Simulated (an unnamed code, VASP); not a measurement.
# One calculation of Au, two programs

INCAR

```
PREC = Accurate
ENCUT = 520
EDIFF = 1E-7
ISMEAR = -1
SIGMA = 0.1
LREAL = F
LASPH = T
NELM = 60
ALGO = Normal
ISIF = 2
LWAVE = F
LCHARG = F
NBANDS = 24
```

The input KPOINTS:

```
regular mesh
0
Gamma
  11 11 15
```

POSCAR

```
Au
1.0
    4.7315742347      0.0000000000      0.0000000000
   -2.3657871174      4.0976634871      0.0000000000
    0.0000000000      0.0000000000      2.8262067719
Au
3
Direct
    1.0000000000      1.0000000000      0.0000000000
    0.3333333333      0.6666666667      0.5000000000
    0.6666666667      0.3333333333      0.5000000000
```

Input for the unnamed code:

```yaml
crystal:
  lattice:
    - [4.7315742347, 0.0, 0.0]
    - [-2.3657871174, 4.0976634871, 0.0]
    - [0.0, 0.0, 2.8262067719]
  atoms:
    - { symbol: Au, position: [1.0, 1.0, 0.0] }
    - { symbol: Au, position: [0.3333333333, 0.6666666667, 0.5] }
    - { symbol: Au, position: [0.6666666667, 0.3333333333, 0.5] }
hamiltonian:
  xc: lda
  pseudopotentials:
    kind: paw
    paw:
      Au: "pseudopotentials/Au.paw"
basis:
  ecutwfc: 420
  fft_grid_basis: typed
kpoints:
  mp_grid: { grid: [11, 11, 15], shift: [0, 0, 0] }
magnetization:
  spin_polarized: false
scf:
  occupations: { method: fermi_dirac, width: 0.1 }
output:
  stress: true
```

Alike in both runs: task single point; functional LDA; k mesh 11 × 11 × 15; occupations fermi-dirac, width 0.1 eV; no spin polarisation.

```csv
,VASP,unnamed code
version,VASP 6.6.1,unnamed code
potentials or method,"VASP PAW LDA potentials, release 64 (Au)","plane waves (420 eV) with PAW, scalar-relativistic"
plane-wave cutoff (eV),520,420
valence electrons in the cell,33,57
```

|  | VASP | unnamed code | unnamed code less VASP |
| --- | --- | --- | --- |
| pressure (GPa) | -11.1 | -11.4 | -0.36 |
| traceless stress, the component that is largest in VASP (GPa) | -0.56 | -0.61 | -0.046 |

The unnamed code warns that its potentials were made for another functional, while VASP's fit it. LDA's correlation is that of Perdew and Zunger in VASP and of Perdew and Wang (1992) in the unnamed code. VASP's potentials hold 33 valence electrons a cell and the unnamed code's 57, so a difference there can come from the potentials and not from the codes.

Spin-orbit coupling is off throughout.
